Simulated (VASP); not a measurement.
# GdN (Fm-3m) in VASP: single point with PBE

Aim: the single point of GdN with PBE.

Program: VASP 6.6.1. These are calculated values, not measurements. Logs are shortened: lines on timing, memory, paths and dates and some standing lists are left out, and cuts for length are marked.

### 1 The cell of the first run

Symmetry: Fm-3m, No. 225, cubic system. Conventional cell: a = 4.999 Å, b = 4.999 Å, c = 4.999 Å, α = 90.00°, β = 90.00°, γ = 90.00°. Gd (site symmetry m-3m) has 6 N at 2.50 Å within 3.3 Å. N (site symmetry m-3m) has 6 Gd at 2.50 Å within 3.3 Å.

### 2 Single point, PBE

POSCAR reads:

```
GdN
1.0
    0.0000000000      2.4995000000      2.4995000000
    2.4995000000      0.0000000000      2.4995000000
    2.4995000000      2.4995000000      0.0000000000
Gd N
1 1
Direct
    0.0000000000      0.0000000000      0.0000000000
    0.5000000000      0.5000000000      0.5000000000
```

INCAR.step1 reads:

```
  PREC = Accurate
  ENCUT = 520
  EDIFF = 1E-7
  ISMEAR = -1
  SIGMA = 0.05
  LREAL = F
  LASPH = T
  NELM = 80
  ALGO = Normal
  ISIF = 2
  LWAVE = F
  LCHARG = T
  LMAXMIX = 6
  GGA = PE
  NBANDS = 18
```

KPOINTS.step1 reads:

```
regular mesh
0
Gamma
  11 11 11
```

INCAR.step2 reads:

```
  PREC = Accurate
  ENCUT = 520
  EDIFF = 1E-7
  ISMEAR = -5
  SIGMA = 0.05
  LREAL = F
  LASPH = T
  NELM = 80
  ALGO = Normal
  ISIF = 2
  LWAVE = F
  LCHARG = F
  LMAXMIX = 6
  GGA = PE
  LORBIT = 11
  NEDOS = 2001
  ICHARG = 11
```

KPOINTS.step2 reads:

```
regular mesh
0
Gamma
  17 17 17
```

Potentials or basis: VASP PAW PBE potentials, release 64 (Gd, N).

Run with:

```console
> cat potpaw_PBE.64/Gd/POTCAR potpaw_PBE.64/N/POTCAR > POTCAR
> cp INCAR.step1 INCAR
> cp KPOINTS.step1 KPOINTS
> mpirun -np 1 vasp_std > vasp.out
> cp INCAR.step2 INCAR
> cp KPOINTS.step2 KPOINTS
> mpirun -np 1 vasp_std > vasp.out
```

OUTCAR:

```text
PREC = Accurate
   ENCUT = 520
   EDIFF = 1E-7
   ISMEAR = -5
   LREAL = F
   LASPH = T
   NELM = 80
   ISIF = 2
   GGA = PE
   LORBIT = 11
   ICHARG = 11

 ion  position               nearest neighbor table
   1  0.000  0.000  0.000-   2 2.50   2 2.50   2 2.50   2 2.50   2 2.50   2 2.50
   2  0.500  0.500  0.500-   1 2.50   1 2.50   1 2.50   1 2.50   1 2.50   1 2.50

  LATTYP: Found a face centered cubic cell.
 ALAT       =     4.9990000000

  Lattice vectors:

 A1 = (   0.0000000000,   2.4995000000,   2.4995000000)
 A2 = (   2.4995000000,   0.0000000000,   2.4995000000)
 A3 = (   2.4995000000,   2.4995000000,   0.0000000000)

Analysis of symmetry for initial positions (statically):
=====================================================================
 Subroutine PRICEL returns:
 Original cell was already a primitive cell.

 Routine SETGRP: Setting up the symmetry group for a
 face centered cubic supercell.

 Subroutine GETGRP returns: Found 48 space group operations
 (whereof 48 operations were pure point group operations)
 out of a pool of 48 trial point group operations.

The static configuration has the point symmetry O_h .

Analysis of symmetry for dynamics (positions and initial velocities):
=====================================================================
 Subroutine PRICEL returns:
 Original cell was already a primitive cell.

 Routine SETGRP: Setting up the symmetry group for a
 face centered cubic supercell.

 Subroutine GETGRP returns: Found 48 space group operations
 (whereof 48 operations were pure point group operations)
 out of a pool of 48 trial point group operations.

The dynamic configuration has the point symmetry O_h .

 Subroutine INISYM returns: Found 48 space group operations
 (whereof 48 operations are pure point group operations),
 and found     1 'primitive' translations

----------------------------------------------------------------------------------------

                                     Primitive cell

  volume of cell :      31.2313

  direct lattice vectors                    reciprocal lattice vectors
     0.000000000  2.499500000  2.499500000    -0.200040008  0.200040008  0.200040008
     2.499500000  0.000000000  2.499500000     0.200040008 -0.200040008  0.200040008
     2.499500000  2.499500000  0.000000000     0.200040008  0.200040008 -0.200040008

  length of vectors
     3.534826799  3.534826799  3.534826799     0.346479457  0.346479457  0.346479457

  position of ions in fractional coordinates (direct lattice)
     0.000000000  0.000000000  0.000000000
     0.500000000  0.500000000  0.500000000

  ion indices of the primitive-cell ions
   primitive index   ion index
                 1           1
                 2           2

----------------------------------------------------------------------------------------

 KPOINTS: regular mesh

Automatic generation of k-mesh.
 Grid dimensions read from file:
 generate k-points for:   17   17   17

 Generating k-lattice:

  Cartesian coordinates                     Fractional coordinates (reciprocal lattice)
    -0.011767059  0.011767059  0.011767059     0.058823529  0.000000000  0.000000000
     0.011767059 -0.011767059  0.011767059     0.000000000  0.058823529  0.000000000
     0.011767059  0.011767059 -0.011767059     0.000000000  0.000000000  0.058823529

  Length of vectors
     0.020381145  0.020381145  0.020381145

  Shift w.r.t. Gamma in fractional coordinates (k-lattice)
     0.000000000  0.000000000  0.000000000

 TETIRR: Found    693 inequivalent tetrahedra from    29478

 Subroutine IBZKPT returns following result:
 ===========================================

 Found    165 irreducible k-points:

 Following reciprocal coordinates:
            Coordinates               Weight
  0.000000  0.000000  0.000000      1.000000
  0.058824  0.000000  0.000000      8.000000
  0.117647  0.000000  0.000000      8.000000
  0.176471  0.000000  0.000000      8.000000
  0.235294  0.000000  0.000000      8.000000
  0.294118  0.000000  0.000000      8.000000
[... 16 lines left out ...]
 -0.176471  0.058824  0.000000     24.000000
 -0.117647  0.058824  0.000000     24.000000
 [... further k-points ...]
   k-points           NKPTS =    165   k-points in BZ     NKDIM =    165   number of bands    NBANDS=     15
   number of dos      NEDOS =   2001   number of ions     NIONS =      2
   total plane-waves  NPLWV =  21952
   dimension x,y,z NGX =    28 NGY =   28 NGZ =   28
   dimension x,y,z NGXF=    56 NGYF=   56 NGZF=   56
   ions per type =               1   1
   NGX,Y,Z   is equivalent  to a cutoff of  13.17, 13.17, 13.17 a.u.
   NGXF,Y,Z  is equivalent  to a cutoff of  26.34, 26.34, 26.34 a.u.
 SYSTEM =  unknown system
   PREC   = accura    normal or accurate (medium, high low for compatibility)
   ISTART =      0    job   : 0-new  1-cont  2-samecut
   ICHARG =     11    charge: 1-file 2-atom 10-const
   ISPIN  =      1    spin polarized calculation?
   LNONCOLLINEAR =      F non collinear calculations
   LSORBIT =      F    spin-orbit coupling
   LASPH  =      T    aspherical Exc in radial PAW
   ENCUT  =  520.0 eV  38.22 Ry    6.18 a.u.   6.57  6.57  6.57*2*pi/ulx,y,z
   NELM   =     80;   NELMIN=  2; NELMDL=  0     # of ELM steps
   EDIFF  = 0.1E-06   stopping-criterion for ELM
   LREAL  =      F    real-space projection
   EDIFFG = 0.1E-05   stopping-criterion for IOM
   NSW    =      0    number of steps for IOM
   IBRION =     -1    ionic relax: 0-MD 1-quasi-New 2-CG
   NFREE  =      0    steps in history (QN), initial steepest desc. (CG)
   ISIF   =      2    stress and relaxation
   ISYM   =      2    0-nonsym 1-usesym 2-fastsym
   POTIM  = 0.5000    time-step for ionic-motion
   TEBEG  =    0.0;   TEEND  =   0.0 temperature during run
   PSTRESS=    0.0 pullay stress
   NELECT =      23.0000    total number of electrons
   NUPDOWN=      -1.0000    fix difference up-down
   EMIN   =  10.00;   EMAX   =-10.00  energy-range for DOS
   EFERMI =   0.00;   METHOD = LEGACY
   ISMEAR =    -5;   SIGMA  =   0.05  broadening in eV -4-tet -1-fermi 0-gaus
   EFERMI_NEDOS =   21; number of points for ismear=-14 and -15
   IALGO  =     38    algorithm
   IMIX   =      4    mixing-type and parameters
     AMIX     =   0.40;   BMIX     =  1.00
     AMIX_MAG =   1.60;   BMIX_MAG =  1.00
  volume/ion in A,a.u.               =      15.62       105.38
  Fermi-wavevector in a.u.,A,eV,Ry     =   1.478385  2.793743 29.737208  2.185623
  Thomas-Fermi vector in A             =   2.592673
   LORBIT       =     11    0 simple, 1 ext, 2 COOP (PROOUT), +10 PAW based schemes
   GGA     = PE    functional components
   LHFCALC =     F    Hartree Fock is set to
   AEXX    =    0.0000 exact exchange contribution
   IVDW    =     0    specifies the selected vdW correction
   LEPSILON=     F    determine dielectric tensor
   LRPA    =     F    only Hartree local field effects (RPA)
 non-spin polarized calculation
 Fermi weights with tetrahedron method with Bloechl corrections
  energy-cutoff  :      520.00
  volume of cell :       31.23
 maximum number of plane-waves:       872

 number of electron      23.0000002 magnetization

 Free energy of the ion-electron system (eV)
  ---------------------------------------------------
  ext. energy  EPLUGINS =         0.00000000
  ---------------------------------------------------
  free energy    TOTEN  =       -15.35658870 eV

  energy without entropy =      -15.35658870  energy(sigma->0) =      -15.35658870

 E-fermi :   3.5984     XC(G=0): -11.5701

 val. band max:        3.5993690507   @ k =   0.1765   0.1176   0.0000
 cond. band min:       3.5961263692   @ k =   0.4706   0.2941   0.0588
 fundamental gap:     -0.0032426816
 Fermi energy:         3.5984076696

 k-point     1 :       0.0000    0.0000    0.0000
  band No.  band energies     occupation
      1     -37.9822      2.00000
      2     -15.4369      2.00000
      3     -15.4369      2.00000
      4     -15.4369      2.00000
      5      -9.5269      2.00000
      6       2.1818      2.00000
      7       2.1818      2.00000
      8       2.1818      2.00000
      9       3.4460      2.00000
     10       3.6659      0.00000
     11       3.6659      0.00000
     12       3.6659      0.00000
     13       4.7566      0.00000
     14       4.7566      0.00000
     15       4.7566      0.00000

 k-point     2 :       0.0588    0.0000    0.0000
  band No.  band energies     occupation
      1     -37.9787      2.00000
      2     -15.4948      2.00000
      3     -15.4402      2.00000
      4     -15.4402      2.00000
      5      -9.4572      2.00000
      6       2.0876      2.00000
      7       2.1507      2.00000
      8       2.1507      2.00000
      9       3.4468      2.00000
     10       3.6558      0.00000
     11       3.6558      0.00000
     12       3.6661      0.00000
     13       4.6107      0.00000
     14       4.6596      0.00000
     15       4.6596      0.00000
[... 365 lines left out ...]
      3     -15.5136      2.00000
      4     -15.4533      2.00000
      5      -8.8506      2.00000
      6       1.1478      2.00000
      7       1.7420      2.00000
      8       1.9877      2.00000
      9       3.4594      2.00000
     10       3.5678      2.06233
     11       3.5861      1.95213
     12       3.6623      0.00000
     13       3.9760      0.00000
     14       4.0399      0.00000
     15       4.1640      0.00000

 k-point    24 :      -0.1176    0.0588    0.0000
  band No.  band energies     occupation
      1     -37.9612      2.00000
      2     -15.7474      2.00000
      3     -15.4896      2.00000
      4     -15.4419      2.00000
      5      -9.1328      2.00000
      6       1.5723      2.00000
      7       1.9235      2.00000
      8       2.1157      2.00000
      9       3.4522      2.00000
     10       3.6048      0.60356
     11       3.6211     -0.18852
     12       3.6616      0.00000
     13       4.1716      0.00000
     14       4.2560      0.00000
     15       4.4034      0.00000

 [... further k-points ...]

------------------------ aborting loop because EDIFF is reached ----------------------------------------

  FORCE on cell =-STRESS in cart. coord.  units (eV):
  Direction    XX          YY          ZZ          XY          YZ          ZX
  --------------------------------------------------------------------------------------
  -------------------------------------------------------------------------------------
  Total       -2.3418288     -2.3418288     -2.3418288     -0.0000000     -0.0000000      0.0000000
  in kB     -120.1368671   -120.1368671   -120.1368671     -0.0000000     -0.0000000      0.0000000
  external PRESSURE =    -120.1368671 kB  Pullay stress =       0.0000000 kB

 VOLUME and BASIS-vectors are now :
 -----------------------------------------------------------------------------
  energy-cutoff  :      520.00
  volume of cell :       31.23
      direct lattice vectors                 reciprocal lattice vectors
     0.000000000  2.499500000  2.499500000    -0.200040008  0.200040008  0.200040008
     2.499500000  0.000000000  2.499500000     0.200040008 -0.200040008  0.200040008
     2.499500000  2.499500000  0.000000000     0.200040008  0.200040008 -0.200040008

 POSITION                                       TOTAL-FORCE (eV/Angst)
 -----------------------------------------------------------------------------------
      0.00000      0.00000      0.00000        -0.000000      0.000000      0.000000
      2.49950      2.49950      2.49950         0.000000      0.000000      0.000000
 -----------------------------------------------------------------------------------
    total drift:                                0.000000      0.000000     -0.000000

  FREE ENERGIE OF THE ION-ELECTRON SYSTEM (eV)
  ---------------------------------------------------
  free  energy   TOTEN  =       -15.3565887011 eV

  energy  without entropy=      -15.3565887011  energy(sigma->0) =      -15.35658870

 total charge

# of ion       s       p       d       f       tot
--------------------------------------------------
    1        2.020   5.607   0.451   7.181  15.258
    2        1.261   2.335   0.000   0.000   3.596
--------------------------------------------------
tot          3.281   7.942   0.451   7.181  18.854
```

Run time: 2.4 min. Hardware: 1 thread of Intel Xeon Platinum 8488C (Sapphire Rapids), shared host; peak memory 0.23 GiB.

What came out:

| Quantity | Value |
| --- | --- |
| Valence electrons inside the program's atomic spheres | Gd 15.26; N 3.60 |

Levels at points of the mesh, in eV from the Fermi level:
| k point | band 9 | band 10 | band 11 | band 12 | band 13 | band 14 |
| --- | --- | --- | --- | --- | --- | --- |
| (0.00, 0.00, 0.00) | -0.15 | 0.07 | 0.07 | 0.07 | 1.16 | 1.16 |

Caveat: spin-orbit coupling is left out, which moves the levels of the heavy elements; an odd number of electrons without spin polarisation forces a metal; a magnetic or distorted state may lie lower; the run has no spin polarisation; semilocal functionals describe open f shells poorly, which spoils levels, moments and volumes. Spin polarisation is off, so any magnetic state and its effect on volume and gap are missing.
